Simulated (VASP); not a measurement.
# Tm2SiO (P6/mmm) in VASP: notebook

Tm2SiO is run at these levels: PBE; tasks: single point.

Everything below comes from runs of VASP 6.6.1. Logs are shortened: lines on timing, memory, paths and dates and some standing lists are left out, and cuts for length are marked.

### 1 The cell of the first run

It takes space group P6/mmm (No. 191, hexagonal). Conventional cell: a = 5.208 Å, b = 5.208 Å, c = 3.448 Å, α = 90.00°, β = 90.00°, γ = 120.00°. Within 4.0 Å of Tm (site symmetry -6m2) lie 5 Tm at 3.01 to 3.45 Å and 3 O at 3.01 Å and 6 Si at 3.47 Å. Within 2.3 Å of Si (site symmetry 6/mmm) lie 2 O at 1.72 Å. Within 2.3 Å of O (site symmetry 6/mmm) lie 2 Si at 1.72 Å.

The cell was generated, and may not be a known phase.

### 2 Single point, PBE

INCAR reads:

```
  ALGO = Normal
  EDIFF = 1E-6
  ENCUT = 600
  GGA = PE
  GGA_COMPAT = F
  ISIF = 2
  ISMEAR = 0
  LASPH = T
  LCHARG = T
  LELF = T
  LMAXMIX = 6
  LREAL = F
  LVHAR = T
  LWAVE = F
  NBANDS = 22
  NELM = 200
  PREC = Accurate
  SIGMA = 0.15
```

KPOINTS reads:

```
k-points
0
Gamma
  3 3 4
```

POSCAR reads:

```
Tm2SiO
1.0
    5.2084005820      0.0000000000      0.0000000000
   -2.6042002910      4.5106072171      0.0000000000
    0.0000000000      0.0000000000      3.4475623237
Tm Si O
2 1 1
Direct
    0.3333333333      0.6666666667      0.0000000000
    0.6666666667      0.3333333333      0.0000000000
    0.0000000000      0.0000000000      0.5000000000
    0.0000000000      0.0000000000      0.0000000000
```

Potentials or basis: VASP PAW PBE potentials, release 64 (Tm_3, Si, O), 4f in core.

On the command line:

```console
cat potpaw_PBE.64/Tm_3/POTCAR potpaw_PBE.64/Si/POTCAR potpaw_PBE.64/O/POTCAR > POTCAR
mpirun -np 1 vasp_std > vasp.out
```

OUTCAR:

```text
EDIFF = 1E-6
   ENCUT = 600
   GGA = PE
   ISIF = 2
   ISMEAR = 0
   LASPH = T
   LREAL = F
   NELM = 200
   PREC = Accurate

 ion  position               nearest neighbor table
   1  0.333  0.667  0.000-   2 3.01   2 3.01   2 3.01   3 3.47   3 3.47   3 3.47   3 3.47   3 3.47
                             3 3.47
   2  0.667  0.333  0.000-   1 3.01   1 3.01   1 3.01   3 3.47   3 3.47   3 3.47   3 3.47   3 3.47
                             3 3.47
   3  0.000  0.000  0.500-   4 1.72   4 1.72   1 3.47   1 3.47   2 3.47   2 3.47   2 3.47   2 3.47
                             1 3.47   1 3.47   2 3.47   2 3.47   1 3.47   1 3.47
   4  0.000  0.000  0.000-   3 1.72   3 1.72

  LATTYP: Found a hexagonal cell.
 ALAT       =     5.2084005820
 C/A-ratio  =     0.6619234196

  Lattice vectors:

 A1 = (   5.2084005820,   0.0000000000,   0.0000000000)
 A2 = (  -2.6042002910,   4.5106072171,   0.0000000000)
 A3 = (   0.0000000000,   0.0000000000,   3.4475623237)

Analysis of symmetry for initial positions (statically):
=====================================================================
 Subroutine PRICEL returns:
 Original cell was already a primitive cell.

 Routine SETGRP: Setting up the symmetry group for a
 hexagonal supercell.

 Subroutine GETGRP returns: Found 24 space group operations
 (whereof 24 operations were pure point group operations)
 out of a pool of 24 trial point group operations.

The static configuration has the point symmetry D_6h.

Analysis of symmetry for dynamics (positions and initial velocities):
=====================================================================
 Subroutine PRICEL returns:
 Original cell was already a primitive cell.

 Routine SETGRP: Setting up the symmetry group for a
 hexagonal supercell.

 Subroutine GETGRP returns: Found 24 space group operations
 (whereof 24 operations were pure point group operations)
 out of a pool of 24 trial point group operations.

The dynamic configuration has the point symmetry D_6h.

 Subroutine INISYM returns: Found 24 space group operations
 (whereof 24 operations are pure point group operations),
 and found     1 'primitive' translations

----------------------------------------------------------------------------------------

                                     Primitive cell

  volume of cell :      80.9938

  direct lattice vectors                    reciprocal lattice vectors
     5.208400582  0.000000000  0.000000000     0.191997521  0.110849820  0.000000000
    -2.604200291  4.510607217  0.000000000     0.000000000  0.221699641  0.000000000
     0.000000000  0.000000000  3.447562324     0.000000000  0.000000000  0.290060021

  length of vectors
     5.208400582  5.208400582  3.447562324     0.221699641  0.221699641  0.290060021

  position of ions in fractional coordinates (direct lattice)
     0.333333333  0.666666667  0.000000000
     0.666666667  0.333333333  0.000000000
     0.000000000  0.000000000  0.500000000
     0.000000000  0.000000000  0.000000000

  ion indices of the primitive-cell ions
   primitive index   ion index
                 1           1
                 2           2
                 3           3
                 4           4

----------------------------------------------------------------------------------------

 KPOINTS: k-points

Automatic generation of k-mesh.
 Grid dimensions read from file:
 generate k-points for:    3    3    4

 Generating k-lattice:

  Cartesian coordinates                     Fractional coordinates (reciprocal lattice)
     0.063999174  0.036949940  0.000000000     0.333333333  0.000000000  0.000000000
     0.000000000  0.073899880  0.000000000     0.000000000  0.333333333  0.000000000
     0.000000000  0.000000000  0.072515005     0.000000000  0.000000000  0.250000000

  Length of vectors
     0.073899880  0.073899880  0.072515005

  Shift w.r.t. Gamma in fractional coordinates (k-lattice)
     0.000000000  0.000000000  0.000000000

 Subroutine IBZKPT returns following result:
 ===========================================

 Found      9 irreducible k-points:

 Following reciprocal coordinates:
            Coordinates               Weight
  0.000000  0.000000  0.000000      1.000000
  0.333333 -0.000000  0.000000      6.000000
  0.333333  0.333333  0.000000      2.000000
  0.000000  0.000000  0.250000      2.000000
  0.333333 -0.000000  0.250000     12.000000
  0.333333  0.333333  0.250000      4.000000
  0.000000  0.000000  0.500000      1.000000
  0.333333 -0.000000  0.500000      6.000000
  0.333333  0.333333  0.500000      2.000000
   k-points           NKPTS =      9   k-points in BZ     NKDIM =      9   number of bands    NBANDS=     22
   number of dos      NEDOS =    301   number of ions     NIONS =      4
   total plane-waves  NPLWV =  49392
   dimension x,y,z NGX =    42 NGY =   42 NGZ =   28
   dimension x,y,z NGXF=    84 NGYF=   84 NGZF=   56
   ions per type =               2   1   1
   NGX,Y,Z   is equivalent  to a cutoff of  13.41, 13.41, 13.50 a.u.
   NGXF,Y,Z  is equivalent  to a cutoff of  26.81, 26.81, 27.00 a.u.
 SYSTEM =  unknown system
   PREC   = accura    normal or accurate (medium, high low for compatibility)
   ISTART =      0    job   : 0-new  1-cont  2-samecut
   ICHARG =      2    charge: 1-file 2-atom 10-const
   ISPIN  =      1    spin polarized calculation?
   LNONCOLLINEAR =      F non collinear calculations
   LSORBIT =      F    spin-orbit coupling
   LASPH  =      T    aspherical Exc in radial PAW
   ENCUT  =  600.0 eV  44.10 Ry    6.64 a.u.  10.40 10.40  6.89*2*pi/ulx,y,z
   NELM   =    200;   NELMIN=  2; NELMDL= -5     # of ELM steps
   EDIFF  = 0.1E-05   stopping-criterion for ELM
   LREAL  =      F    real-space projection
   EDIFFG = 0.1E-04   stopping-criterion for IOM
   NSW    =      0    number of steps for IOM
   IBRION =     -1    ionic relax: 0-MD 1-quasi-New 2-CG
   NFREE  =      0    steps in history (QN), initial steepest desc. (CG)
   ISIF   =      2    stress and relaxation
   ISYM   =      2    0-nonsym 1-usesym 2-fastsym
   POTIM  = 0.5000    time-step for ionic-motion
   TEBEG  =    0.0;   TEEND  =   0.0 temperature during run
   PSTRESS=    0.0 pullay stress
   NELECT =      28.0000    total number of electrons
   NUPDOWN=      -1.0000    fix difference up-down
   EMIN   =  10.00;   EMAX   =-10.00  energy-range for DOS
   EFERMI =   0.00;   METHOD = LEGACY
   ISMEAR =     0;   SIGMA  =   0.15  broadening in eV -4-tet -1-fermi 0-gaus
   EFERMI_NEDOS =   21; number of points for ismear=-14 and -15
   IALGO  =     38    algorithm
   IMIX   =      4    mixing-type and parameters
     AMIX     =   0.40;   BMIX     =  1.00
     AMIX_MAG =   1.60;   BMIX_MAG =  1.00
  volume/ion in A,a.u.               =      20.25       136.64
  Fermi-wavevector in a.u.,A,eV,Ry     =   1.148974  2.171247 17.961623  1.320142
  Thomas-Fermi vector in A             =   2.285647
   LORBIT       =      0    0 simple, 1 ext, 2 COOP (PROOUT), +10 PAW based schemes
   GGA     = PE    functional components
   LHFCALC =     F    Hartree Fock is set to
   AEXX    =    0.0000 exact exchange contribution
   IVDW    =     0    specifies the selected vdW correction
   LEPSILON=     F    determine dielectric tensor
   LRPA    =     F    only Hartree local field effects (RPA)
 non-spin polarized calculation
 Gauss-broadening in eV      SIGMA  =   0.15
  energy-cutoff  :      600.00
  volume of cell :       80.99
 maximum number of plane-waves:      2725
 NGX is ok and might be reduce to    42

 number of electron      28.0000003 magnetization

 Free energy of the ion-electron system (eV)
  ---------------------------------------------------
  ext. energy  EPLUGINS =         0.00000000
  ---------------------------------------------------
  free energy    TOTEN  =       -20.51895274 eV

  energy without entropy =      -20.48218092  energy(sigma->0) =      -20.50056683

 E-fermi :   4.7618     XC(G=0): -10.2971

 val. band max:        4.7012423002   @ k =   0.3333   0.3333   0.5000
 cond. band min:       4.8299874025   @ k =   0.3333   0.3333   0.2500
 fundamental gap:      0.1287451023
 Fermi energy:         4.7618041155

 k-point     1 :       0.0000    0.0000    0.0000
  band No.  band energies     occupation
      1     -21.6658      2.00000
      2     -21.6658      2.00000
      3     -21.0200      2.00000
      4     -20.9402      2.00000
      5     -20.9402      2.00000
      6     -20.8436      2.00000
[... 14 lines left out ...]
     21       9.1380      0.00000
     22       9.1389      0.00000

 k-point     2 :       0.3333   -0.0000    0.0000
  band No.  band energies     occupation
      1     -21.7164      2.00000
      2     -21.5617      2.00000
      3     -21.0703      2.00000
      4     -20.9829      2.00000
      5     -20.8835      2.00000
      6     -20.8812      2.00000
[... 14 lines left out ...]
     21       8.0090      0.00000
     22       9.1423      0.00000

 k-point     3 :       0.3333    0.3333    0.0000
  band No.  band energies     occupation
      1     -21.7825      2.00000
      2     -21.3121      2.00000
      3     -21.3121      2.00000
      4     -20.9322      2.00000
      5     -20.9322      2.00000
      6     -20.8313      2.00000
[... 14 lines left out ...]
     21       7.9797      0.00000
     22       9.3039      0.00000

 k-point     4 :       0.0000    0.0000    0.2500
  band No.  band energies     occupation
      1     -21.6458      2.00000
      2     -21.6458      2.00000
      3     -21.1931      2.00000
      4     -20.9923      2.00000
      5     -20.9259      2.00000
      6     -20.9259      2.00000
[... 14 lines left out ...]
     21       7.9821      0.00000
     22       7.9821      0.00000

 k-point     5 :       0.3333   -0.0000    0.2500
  band No.  band energies     occupation
      1     -21.6953      2.00000
      2     -21.5410      2.00000
      3     -21.1513      2.00000
      4     -21.0539      2.00000
      5     -21.0348      2.00000
      6     -20.8704      2.00000
[... 14 lines left out ...]
     21       8.3361      0.00000
     22       8.7237      0.00000

 k-point     6 :       0.3333    0.3333    0.2500
  band No.  band energies     occupation
      1     -21.7585      2.00000
      2     -21.2948      2.00000
      3     -21.2948      2.00000
      4     -21.0924      2.00000
      5     -21.0924      2.00000
      6     -20.8192      2.00000
[... 14 lines left out ...]
     21       8.7043      0.00000
     22       9.4865      0.00000

 k-point     7 :       0.0000    0.0000    0.5000
  band No.  band energies     occupation
      1     -21.6257      2.00000
      2     -21.6257      2.00000
      3     -21.3600      2.00000
      4     -21.1367      2.00000
      5     -20.9114      2.00000
      6     -20.9114      2.00000
[... 14 lines left out ...]
     21       9.3385      0.00000
     22      10.1940      0.00000

 k-point     8 :       0.3333   -0.0000    0.5000
  band No.  band energies     occupation
      1     -21.6740      2.00000
      2     -21.5199      2.00000
      3     -21.3127      2.00000
      4     -21.1840      2.00000
      5     -21.0387      2.00000
      6     -20.8572      2.00000
[... 14 lines left out ...]
     21       8.8100      0.00000
     22       9.1420      0.00000

 k-point     9 :       0.3333    0.3333    0.5000
  band No.  band energies     occupation
      1     -21.7344      2.00000
      2     -21.2766      2.00000
      3     -21.2766      2.00000
      4     -21.2484      2.00000
      5     -21.2484      2.00000
      6     -20.8070      2.00000
[... 14 lines left out ...]
     21       9.3123      0.00000
     22       9.3148      0.00000

------------------------ aborting loop because EDIFF is reached ----------------------------------------

  FORCE on cell =-STRESS in cart. coord.  units (eV):
  Direction    XX          YY          ZZ          XY          YZ          ZX
  --------------------------------------------------------------------------------------
  -------------------------------------------------------------------------------------
  Total       -0.1934618     -0.1934618      0.2043050      0.0000000     -0.0000000      0.0000000
  in kB       -3.8269623     -3.8269623      4.0414579      0.0000000     -0.0000000      0.0000000
  external PRESSURE =      -1.2041556 kB  Pullay stress =       0.0000000 kB

 VOLUME and BASIS-vectors are now :
 -----------------------------------------------------------------------------
  energy-cutoff  :      600.00
  volume of cell :       80.99
      direct lattice vectors                 reciprocal lattice vectors
     5.208400582  0.000000000  0.000000000     0.191997521  0.110849820  0.000000000
    -2.604200291  4.510607217  0.000000000     0.000000000  0.221699641  0.000000000
     0.000000000  0.000000000  3.447562324     0.000000000  0.000000000  0.290060021

 POSITION                                       TOTAL-FORCE (eV/Angst)
 -----------------------------------------------------------------------------------
     -0.00000      3.00707      0.00000         0.000000      0.000000     -0.000000
      2.60420      1.50354      0.00000        -0.000000     -0.000000      0.000000
      0.00000      0.00000      1.72378        -0.000000      0.000000     -0.000000
      0.00000      0.00000      0.00000        -0.000000      0.000000     -0.000000
 -----------------------------------------------------------------------------------
    total drift:                               -0.000000      0.000000      0.000000

  FREE ENERGIE OF THE ION-ELECTRON SYSTEM (eV)
  ---------------------------------------------------
  free  energy   TOTEN  =       -20.5189527355 eV

  energy  without entropy=      -20.4821809188  energy(sigma->0) =      -20.50056683
```

Wall time 26 s (1 thread of AMD EPYC 7R43 (Zen 3), shared host); peak memory 0.19 GiB.

What came out:

| Property | Result |
| --- | --- |
| Free energy | -20.5190 eV |
| Pressure | -0.1 GPa |
| Band gap on the k mesh | zero (bands 14 and 15 overlap by 1.33 eV) |

Levels at points of the mesh, in eV from the Fermi level:
| k point | band 10 | band 11 | band 12 | band 13 | band 14 | band 15 | band 16 | band 17 | band 18 | band 19 |
| --- | --- | --- | --- | --- | --- | --- | --- | --- | --- | --- |
| (0.00, 0.00, 0.00) | -6.87 | -6.17 | -0.36 | -0.15 | 0.39 | 0.80 | 0.80 | 1.03 | 1.03 | 2.61 |
| (0.00, 0.00, 0.50) | -6.13 | -1.83 | -1.72 | -1.29 | -1.29 | -0.95 | -0.95 | 2.00 | 2.00 | 3.03 |

Caveat: the k points lie up to 0.46 Å⁻¹ apart, too coarse for converged energies and pressures of a metal; spin-orbit coupling is left out, which moves the levels of the heavy elements; the 4f electrons are frozen in the core, so they carry no moment and show no levels; the run has no spin polarisation.

[end of part 1 of 2]

The gap in the log of VASP goes by the Fermi energy; the results here count the filled bands.